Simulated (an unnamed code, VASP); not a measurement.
# Two plane-wave programs on AlAs

POSCAR

```
AlAs
1.0
    0.0000000000      2.8304000000      2.8304000000
    2.8304000000      0.0000000000      2.8304000000
    2.8304000000      2.8304000000      0.0000000000
As Al
1 1
Direct
    0.7500000000      0.7500000000      0.7500000000
    0.0000000000      0.0000000000      0.0000000000
```

File INCAR.step1:

```
SYSTEM = AlAs
ALGO = Normal
EDIFF = 1E-5
ENCUT = 550
GGA = PE
GGA_COMPAT = .False.
ISMEAR = -1
LASPH = .True.
LCHARG = .False.
LREAL = .False.
LSORBIT = .True.
LWAVE = .True.
MAGMOM = 0 0 0 0 0 0
NBANDS = 20
NELM = 200
PREC = Accurate
SIGMA = 0.05
```

The input INCAR.step2:

```
SYSTEM = AlAs
ALGO = Normal
EDIFF = 1E-6
ENCUT = 550
GGA_COMPAT = .False.
ISIF = 2
ISMEAR = -1
ISTART = 1
LASPH = .True.
LCHARG = .False.
LMIXTAU = .True.
LORBIT = 11
LORBMOM = .True.
LREAL = .False.
LSORBIT = .True.
LWAVE = .False.
MAGMOM = 0 0 0 0 0 0
METAGGA = R2SCAN
NBANDS = 20
NELM = 200
PREC = Accurate
SIGMA = 0.05
```

File KPOINTS:

```
k-points
0
Gamma
  6 6 6
  0 0 0
```

The input input.yaml:

```yaml
crystal:
  lattice:
    - [0.0, 2.8304, 2.8304]
    - [2.8304, 0.0, 2.8304]
    - [2.8304, 2.8304, 0.0]
  atoms:
    - { symbol: As, position: [0.75, 0.75, 0.75] }
    - { symbol: Al, position: [0.0, 0.0, 0.0] }
hamiltonian:
  xc: r2scan
  pseudopotentials: { kind: paw_fr }
magnetization:
  noncollinear: true
  spin_orbit: true
kpoints:
  mp_grid: { grid: [6, 6, 6] }
  band_path:
    path:
      - [[0.0, 0.0, 0.0], [0.5, 0.0, 0.5], [0.5, 0.25, 0.75], [0.375, 0.375, 0.75], [0.0, 0.0, 0.0], [0.5, 0.5, 0.5], [0.625, 0.25, 0.625], [0.5, 0.25, 0.75], [0.5, 0.5, 0.5], [0.375, 0.375, 0.75]]
      - [[0.625, 0.25, 0.625], [0.5, 0.0, 0.5]]
    npoints: 14
scf:
  occupations: { method: fermi_dirac, width: 0.05 }
  n_extra_bands: 6
output:
  forces: true
  stress: true
  eigenvalues: true
  fatbands: true
```

Alike in both runs: functional r2SCAN; k mesh 6 × 6 × 6; occupations fermi-dirac, width 0.05 eV; non-collinear spin, spin-orbit coupling.

|  | VASP | unnamed code |
| --- | --- | --- |
| version | VASP 6.6.1 | unnamed code |
| potentials or method | VASP PAW PBE potentials, release 64 (As, Al) | unnamed-code PAW |
| plane-wave cutoff (eV) | 550 | 500 |
| valence electrons in the cell | 8 | 18 |
| task | single point | band structure |

|  | VASP | unnamed code | unnamed code less VASP |
| --- | --- | --- | --- |
| pressure (GPa) | 0.7 | 0.7 | +0.03 |
| net moment per atom (μB) | 0.00 | 0.00 | 0.000 |

VASP's potentials were made for PBE, not for r2SCAN. VASP's potentials hold 8 valence electrons a cell and the unnamed code's 18, so a difference there can come from the potentials and not from the codes.

Cost of the runs:

|  | VASP | unnamed code |
| --- | --- | --- |
| wall time | not given | 45 s |
| run on | 1 core | 2 threads |
| processor | Intel Xeon Platinum 8259CL (Skylake/Cascade Lake) | Intel Xeon at 2.5 GHz (Skylake/Cascade Lake) |
| launch command | `mpirun -np 1 vasp_ncl > vasp.out` | `dft run input.yaml --threads 2 --pin off --max-ram 5632MiB --backend cpu --events-out ev --progress --plain --runs-dir out` |

Each time is that of a single run on a shared host, so it is rough. A time includes anything else that the run computed. The unnamed code was a development build. These times show the scale of the cost.
